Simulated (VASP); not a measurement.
A run of VASP 6.6.1 is set up as follows.

Contents of POSCAR:

```
ZrC
1.0
    0.0000000000      2.3320764232      2.3320764232
    2.3320764232      0.0000000000      2.3320764232
    2.3320764232      2.3320764232      0.0000000000
Zr C
1 1
Direct
    0.5000000000      0.5000000000      0.5000000000
    0.0000000000      0.0000000000      0.0000000000
```

INCAR.step1

```
SYSTEM = ZrC
PREC = Accurate
ENCUT = 520
ISMEAR = 0
SIGMA = 0.1
LREAL = .FALSE.
LASPH = .TRUE.
NELM = 60
NBANDS = 15
GGA = PE
ALGO = Normal
EDIFF = 1E-4
LWAVE = .TRUE.
LCHARG = .FALSE.
```

Contents of INCAR.step2:

```
SYSTEM = ZrC
PREC = Accurate
ENCUT = 520
EDIFF = 1E-6
ISMEAR = 0
SIGMA = 0.1
LREAL = .FALSE.
LASPH = .TRUE.
NELM = 60
ALGO = Normal
ISIF = 2
LWAVE = .FALSE.
LCHARG = .FALSE.
METAGGA = R2SCAN
LMIXTAU = .TRUE.
NBANDS = 15
ISTART = 1
```

KPOINTS

```
regular mesh
0
G
  16 16 16
  0 0 0
```

Potentials or basis: VASP PAW PBE potentials, release 64 (Zr_sv, C).

Run with:

```sh
$ cat potpaw_PBE.64/Zr_sv/POTCAR potpaw_PBE.64/C/POTCAR > POTCAR
$ cp INCAR.step1 INCAR
$ mpirun -np 1 vasp_std > vasp.out
$ cp INCAR.step2 INCAR
$ mpirun -np 1 vasp_std > vasp.out
```

Problem. What does it give for the band gap on the k mesh?

Solution. Zero (bands 8 and 9 overlap by 1.34 eV).

Problem. Estimate the pressure.

Solution. 7.6 GPa.

Caveat: the cell stands under pressure; the PAW data sets were made with another functional, which shifts forces and pressure a little.

The r2SCAN single point behind this (2 atoms in its input) took 2.2 min on one MPI rank of Intel Xeon 8481C. The host was shared with other jobs, which can slow a run.
